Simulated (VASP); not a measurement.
# InAs (F-43m) in VASP: single point with PBE+D3(BJ)

Aim: the single point of InAs with PBE+D3(BJ).

All numbers are computed with VASP 6.6.1; they aren't measurements. Logs are shortened: lines on timing, memory, paths and dates and some standing lists are left out, and cuts for length are marked.

## Step 1: The cell of the first run

It takes space group F-43m (No. 216, cubic). Conventional cell: a = 6.107 Å, b = 6.107 Å, c = 6.107 Å, α = 90.00°, β = 90.00°, γ = 90.00°. In (site symmetry -43m) has 4 As at 2.64 Å within 3.5 Å. As (site symmetry -43m) has 4 In at 2.64 Å within 3.5 Å.

## Step 2: Single point, PBE+D3(BJ)

Input file INCAR:

```
SYSTEM = InAs
ALGO = Normal
EDIFF = 1E-6
ENCUT = 500
GGA = PE
GGA_COMPAT = .False.
ISIF = 2
ISMEAR = 0
IVDW = 12
LASPH = .True.
LCHARG = .False.
LREAL = .False.
LWAVE = .False.
NBANDS = 16
NELM = 120
PREC = Accurate
SIGMA = 0.1
```

Input file KPOINTS:

```
k-points
0
Gamma
  6 6 6
  0 0 0
```

Input file POSCAR:

```
InAs
1.0
    0.0000000000      3.0535616600      3.0535616600
    3.0535616600      0.0000000000      3.0535616600
    3.0535616600      3.0535616600      0.0000000000
In As
1 1
Direct
    0.2500000000      0.2500000000      0.2500000000
    0.0000000000      0.0000000000      0.0000000000
```

Potentials or basis: VASP PAW PBE potentials, release 64 (In_d, As).

Started as:

```console
$ cat potpaw_PBE.64/In_d/POTCAR potpaw_PBE.64/As/POTCAR > POTCAR
$ mpirun -np 1 vasp_std > vasp.out
```

OUTCAR:

```text
SYSTEM = InAs
   EDIFF = 1E-6
   ENCUT = 500
   GGA = PE
   ISIF = 2
   ISMEAR = 0
   IVDW = 12
   LASPH = .True.
   LREAL = .False.
   NELM = 120
   PREC = Accurate
 IVDW          = 12

 ion  position               nearest neighbor table
   1  0.250  0.250  0.250-   2 2.64   2 2.64   2 2.64   2 2.64
   2  0.000  0.000  0.000-   1 2.64   1 2.64   1 2.64   1 2.64

  LATTYP: Found a face centered cubic cell.
 ALAT       =     6.1071233200

  Lattice vectors:

 A1 = (   0.0000000000,   3.0535616600,   3.0535616600)
 A2 = (   3.0535616600,   0.0000000000,   3.0535616600)
 A3 = (   3.0535616600,   3.0535616600,   0.0000000000)

Analysis of symmetry for initial positions (statically):
=====================================================================
 Subroutine PRICEL returns:
 Original cell was already a primitive cell.

 Routine SETGRP: Setting up the symmetry group for a
 face centered cubic supercell.

 Subroutine GETGRP returns: Found 24 space group operations
 (whereof 24 operations were pure point group operations)
 out of a pool of 48 trial point group operations.

The static configuration has the point symmetry T_d .

Analysis of symmetry for dynamics (positions and initial velocities):
=====================================================================
 Subroutine PRICEL returns:
 Original cell was already a primitive cell.

 Routine SETGRP: Setting up the symmetry group for a
 face centered cubic supercell.

 Subroutine GETGRP returns: Found 24 space group operations
 (whereof 24 operations were pure point group operations)
 out of a pool of 48 trial point group operations.

The dynamic configuration has the point symmetry T_d .

 Subroutine INISYM returns: Found 24 space group operations
 (whereof 24 operations are pure point group operations),
 and found     1 'primitive' translations

----------------------------------------------------------------------------------------

                                     Primitive cell

  volume of cell :      56.9443

  direct lattice vectors                    reciprocal lattice vectors
     0.000000000  3.053561660  3.053561660    -0.163743214  0.163743214  0.163743214
     3.053561660  0.000000000  3.053561660     0.163743214 -0.163743214  0.163743214
     3.053561660  3.053561660  0.000000000     0.163743214  0.163743214 -0.163743214

  length of vectors
     4.318388313  4.318388313  4.318388313     0.283611566  0.283611566  0.283611566

  position of ions in fractional coordinates (direct lattice)
     0.250000000  0.250000000  0.250000000
     0.000000000  0.000000000  0.000000000

  ion indices of the primitive-cell ions
   primitive index   ion index
                 1           1
                 2           2

----------------------------------------------------------------------------------------

 KPOINTS: k-points

Automatic generation of k-mesh.
 Grid dimensions read from file:
 generate k-points for:    6    6    6

 Generating k-lattice:

  Cartesian coordinates                     Fractional coordinates (reciprocal lattice)
    -0.027290536  0.027290536  0.027290536     0.166666667  0.000000000  0.000000000
     0.027290536 -0.027290536  0.027290536     0.000000000  0.166666667  0.000000000
     0.027290536  0.027290536 -0.027290536     0.000000000  0.000000000  0.166666667

  Length of vectors
     0.047268594  0.047268594  0.047268594

  Shift w.r.t. Gamma in fractional coordinates (k-lattice)
     0.000000000  0.000000000  0.000000000

 Subroutine IBZKPT returns following result:
 ===========================================

 Found     16 irreducible k-points:

 Following reciprocal coordinates:
            Coordinates               Weight
  0.000000  0.000000  0.000000      1.000000
  0.166667  0.000000  0.000000      8.000000
  0.333333  0.000000  0.000000      8.000000
  0.500000  0.000000  0.000000      4.000000
  0.166667  0.166667  0.000000      6.000000
  0.333333  0.166667  0.000000     24.000000
[... 8 lines left out ...]
 -0.333333  0.333333  0.166667     24.000000
 -0.333333  0.500000  0.166667     12.000000
   k-points           NKPTS =     16   k-points in BZ     NKDIM =     16   number of bands    NBANDS=     16
   number of dos      NEDOS =    301   number of ions     NIONS =      2
   total plane-waves  NPLWV =  32768
   dimension x,y,z NGX =    32 NGY =   32 NGZ =   32
   dimension x,y,z NGXF=    64 NGYF=   64 NGZF=   64
   ions per type =               1   1
   NGX,Y,Z   is equivalent  to a cutoff of  12.32, 12.32, 12.32 a.u.
   NGXF,Y,Z  is equivalent  to a cutoff of  24.64, 24.64, 24.64 a.u.
 SYSTEM =  InAs
   PREC   = accura    normal or accurate (medium, high low for compatibility)
   ISTART =      0    job   : 0-new  1-cont  2-samecut
   ICHARG =      2    charge: 1-file 2-atom 10-const
   ISPIN  =      1    spin polarized calculation?
   LNONCOLLINEAR =      F non collinear calculations
   LSORBIT =      F    spin-orbit coupling
   LASPH  =      T    aspherical Exc in radial PAW
   ENCUT  =  500.0 eV  36.75 Ry    6.06 a.u.   7.87  7.87  7.87*2*pi/ulx,y,z
   NELM   =    120;   NELMIN=  2; NELMDL= -5     # of ELM steps
   EDIFF  = 0.1E-05   stopping-criterion for ELM
   LREAL  =      F    real-space projection
   EDIFFG = 0.1E-04   stopping-criterion for IOM
   NSW    =      0    number of steps for IOM
   IBRION =     -1    ionic relax: 0-MD 1-quasi-New 2-CG
   NFREE  =      0    steps in history (QN), initial steepest desc. (CG)
   ISIF   =      2    stress and relaxation
   ISYM   =      2    0-nonsym 1-usesym 2-fastsym
   POTIM  = 0.5000    time-step for ionic-motion
   TEBEG  =    0.0;   TEEND  =   0.0 temperature during run
   PSTRESS=    0.0 pullay stress
   NELECT =      18.0000    total number of electrons
   NUPDOWN=      -1.0000    fix difference up-down
   EMIN   =  10.00;   EMAX   =-10.00  energy-range for DOS
   EFERMI =   0.00;   METHOD = LEGACY
   ISMEAR =     0;   SIGMA  =   0.10  broadening in eV -4-tet -1-fermi 0-gaus
   EFERMI_NEDOS =   21; number of points for ismear=-14 and -15
   IALGO  =     38    algorithm
   IMIX   =      4    mixing-type and parameters
     AMIX     =   0.40;   BMIX     =  1.00
     AMIX_MAG =   1.60;   BMIX_MAG =  1.00
  volume/ion in A,a.u.               =      28.47       192.14
  Fermi-wavevector in a.u.,A,eV,Ry     =   1.115190  2.107404 16.920877  1.243649
  Thomas-Fermi vector in A             =   2.251793
   LORBIT       =      0    0 simple, 1 ext, 2 COOP (PROOUT), +10 PAW based schemes
   GGA     = PE    functional components
   LHFCALC =     F    Hartree Fock is set to
   AEXX    =    0.0000 exact exchange contribution
   IVDW    =    12    specifies the selected vdW correction
   LEPSILON=     F    determine dielectric tensor
   LRPA    =     F    only Hartree local field effects (RPA)
 non-spin polarized calculation
 Gauss-broadening in eV      SIGMA  =   0.10
  energy-cutoff  :      500.00
  volume of cell :       56.94
 maximum number of plane-waves:      1464
   NGX = 15   NGY = 15   NGZ = 15

 number of electron      17.9999995 magnetization

 Free energy of the ion-electron system (eV)
  ---------------------------------------------------
  ext. energy  EPLUGINS =         0.00000000
  ---------------------------------------------------
  free energy    TOTEN  =        -7.68690278 eV

  energy without entropy =       -7.68618853  energy(sigma->0) =       -7.68654566

 E-fermi :   4.2490     XC(G=0):  -8.9606

 val. band max:        4.2185310974   @ k =   0.0000   0.0000   0.0000
 cond. band min:       5.1085451412   @ k =   0.5000   0.0000   0.0000
 fundamental gap:      0.8900140437
 Fermi energy:         4.2489896639

 k-point     1 :       0.0000    0.0000    0.0000
  band No.  band energies     occupation
      1     -10.1221      2.00000
      2     -10.1221      2.00000
      3     -10.1221      2.00000
      4     -10.0085      2.00000
      5     -10.0085      2.00000
      6      -7.4547      2.00000
[... 8 lines left out ...]
     15      13.8192      0.00000
     16      13.8192      0.00000

 k-point     2 :       0.1667    0.0000    0.0000
  band No.  band energies     occupation
      1     -10.1514      2.00000
      2     -10.1133      2.00000
      3     -10.1133      2.00000
      4     -10.0085      2.00000
      5     -10.0085      2.00000
      6      -7.1876      2.00000
[... 8 lines left out ...]
     15      12.7749      0.00000
     16      12.7749      0.00000

 k-point     3 :       0.3333    0.0000    0.0000
  band No.  band energies     occupation
      1     -10.2055      2.00000
      2     -10.0989      2.00000
      3     -10.0989      2.00000
      4     -10.0050      2.00000
      5     -10.0050      2.00000
      6      -6.5259      2.00000
[... 8 lines left out ...]
     15      13.2301      0.00000
     16      13.2301      0.00000

 k-point     4 :       0.5000    0.0000    0.0000
  band No.  band energies     occupation
      1     -10.2307      2.00000
      2     -10.0937      2.00000
      3     -10.0937      2.00000
      4     -10.0012      2.00000
      5     -10.0012      2.00000
      6      -6.0748      2.00000
[... 8 lines left out ...]
     15      14.8578      0.00000
     16      14.8578      0.00000
[... 172 lines left out ...]
 k-point    14 :       0.5000    0.3333    0.1667
  band No.  band energies     occupation
      1     -10.2433      2.00000
      2     -10.0824      2.00000
      3     -10.0712      2.00000
      4     -10.0217      2.00000
      5      -9.9981      2.00000
      6      -6.0252      2.00000
[... 8 lines left out ...]
     15      14.6873      0.00000
     16      16.0089      0.00000

 k-point    15 :      -0.3333    0.3333    0.1667
  band No.  band energies     occupation
      1     -10.2545      2.00000
      2     -10.0819      2.00000
      3     -10.0637      2.00000
      4     -10.0181      2.00000
      5     -10.0015      2.00000
      6      -5.6806      2.00000
[... 8 lines left out ...]
     15      14.9403      0.00000
     16      15.8230      0.00000

 k-point    16 :      -0.3333    0.5000    0.1667
  band No.  band energies     occupation
      1     -10.2695      2.00000
      2     -10.0699      2.00000
      3     -10.0541      2.00000
      4     -10.0279      2.00000
      5      -9.9962      2.00000
      6      -5.5309      2.00000
[... 8 lines left out ...]
     15      15.6831      0.00000
     16      15.9283      0.00000

------------------------ aborting loop because EDIFF is reached ----------------------------------------

 Edisp (eV)   -0.62536

 E8    (eV) :    -0.2897

  FORCE on cell =-STRESS in cart. coord.  units (eV):
  Direction    XX          YY          ZZ          XY          YZ          ZX
  --------------------------------------------------------------------------------------
  -------------------------------------------------------------------------------------
  Total       0.08333     0.08333     0.08333     0.00000     0.00000    -0.00000
  in kB       2.34444     2.34444     2.34444     0.00000     0.00000    -0.00000
  external pressure =        2.34 kB  Pullay stress =        0.00 kB

 VOLUME and BASIS-vectors are now :
 -----------------------------------------------------------------------------
  energy-cutoff  :      500.00
  volume of cell :       56.94
      direct lattice vectors                 reciprocal lattice vectors
     0.000000000  3.053561660  3.053561660    -0.163743214  0.163743214  0.163743214
     3.053561660  0.000000000  3.053561660     0.163743214 -0.163743214  0.163743214
     3.053561660  3.053561660  0.000000000     0.163743214  0.163743214 -0.163743214

 POSITION                                       TOTAL-FORCE (eV/Angst)
 -----------------------------------------------------------------------------------
      1.52678      1.52678      1.52678         0.000000      0.000000     -0.000000
      0.00000      0.00000      0.00000        -0.000000     -0.000000      0.000000
 -----------------------------------------------------------------------------------
    total drift:                                0.000000      0.000000     -0.000000

  FREE ENERGIE OF THE ION-ELECTRON SYSTEM (eV)
  ---------------------------------------------------
  free  energy   TOTEN  =        -8.3122617710 eV

  energy  without entropy=       -8.3115475181  energy(sigma->0) =       -8.31190464
```

Wall time 17 s (1 thread of Intel Xeon 8481C, shared host); peak memory 0.18 GiB.

Results:

| Item | Value |
| --- | --- |
| Free energy | -8.3123 eV |
| Pressure | 0.2 GPa |
| Band gap on the k mesh | zero (filled and empty bands touch) |
| Dispersion energy per atom | -0.313 eV |

Caveat: semilocal functionals underestimate gaps, and a narrow one can read as zero; spin-orbit coupling is left out, which moves the levels of the heavy elements.

The gap in the log of VASP goes by the Fermi energy; the results here count the filled bands.